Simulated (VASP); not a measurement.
N: single point with r2SCAN

N:

```xyz
2
Lattice="3.6290 0.0000 0.0000 -1.8145 3.1428 0.0000 0.0000 0.0000 5.8900" Properties=species:S:1:pos:R:3 pbc="T T T"
N     0.0000    2.0952    1.3725
N     1.8145    1.0476    4.4175
```

This cell differs from its parent crystal: atom 1 (N) moved by (+0.000, -0.100) A along y and z.

| Quantity | Value |
| --- | --- |
| Program | VASP 6.6.1 |
| Task | single point |
| Functional | r2SCAN |
| Potentials or basis | VASP PAW PBE potentials, release 64 (N) |
| Cutoff | 520 eV |
| k mesh | 6 × 6 × 4 |
| Occupations | gaussian, width 0.05 eV |
| Spin | collinear spin, ferromagnetic start |
| Starting moments | [3.2, 3.2] μB |

| Property | Result |
| --- | --- |
| Pressure | 0.2 GPa |
| Largest force | 0.023 eV/Å |
| Band gap on the k mesh | 3.93 eV |
| Net moment | 6.00 μB per cell |
| Site moments | N +1.99 μB |
| Valence electrons inside the program's atomic spheres | N 3.30 |

Forces in eV/Å, atoms in the order of the input:
```
N    0.000  0.000  0.023
N    0.000  0.000 -0.023
```

Levels at points of the mesh, in eV from the valence-band top:
Spin up:
| k point | band 6 | band 7 | band 8 | band 9 | band 10 | band 11 |
| --- | --- | --- | --- | --- | --- | --- |
| (0.00, 0.00, 0.00) | -0.01 | -0.01 | 0.00 | 8.32 | 12.27 | 12.61 |
| (0.50, 0.00, 0.00) | -0.38 | -0.26 | -0.13 | 11.93 | 12.16 | 13.22 |
| (0.00, 0.00, 0.50) | -0.09 | -0.06 | -0.06 | 9.59 | 9.75 | 15.76 |
| (0.50, 0.00, 0.50) | -0.28 | -0.25 | -0.23 | 12.11 | 12.19 | 13.30 |
Spin down:
```csv
k point,band 1,band 2,band 3,band 4,band 5,band 6,band 7
"(0.00, 0.00, 0.00)",-7.28,-6.78,3.93,5.93,5.93,6.14,6.14
"(0.50, 0.00, 0.00)",-6.79,-6.64,4.10,4.60,5.03,5.48,5.67
"(0.00, 0.00, 0.50)",-7.08,-7.00,4.82,4.96,6.01,6.01,6.05
"(0.50, 0.00, 0.50)",-6.73,-6.70,4.06,4.11,5.66,5.67,5.70
```

Run time: 4.8 min on 1 thread of AMD EPYC 7R13 (shared host), peak memory 0.23 GiB.

Caveat: the cell differs from its parent crystal (atom 1 (N) moved by (+0.000, -0.100) A along y and z); the nearest neighbours stand farther apart than a usual bond; the PAW data sets were made with another functional, which shifts forces and pressure a little. A k mesh can miss the band edges.
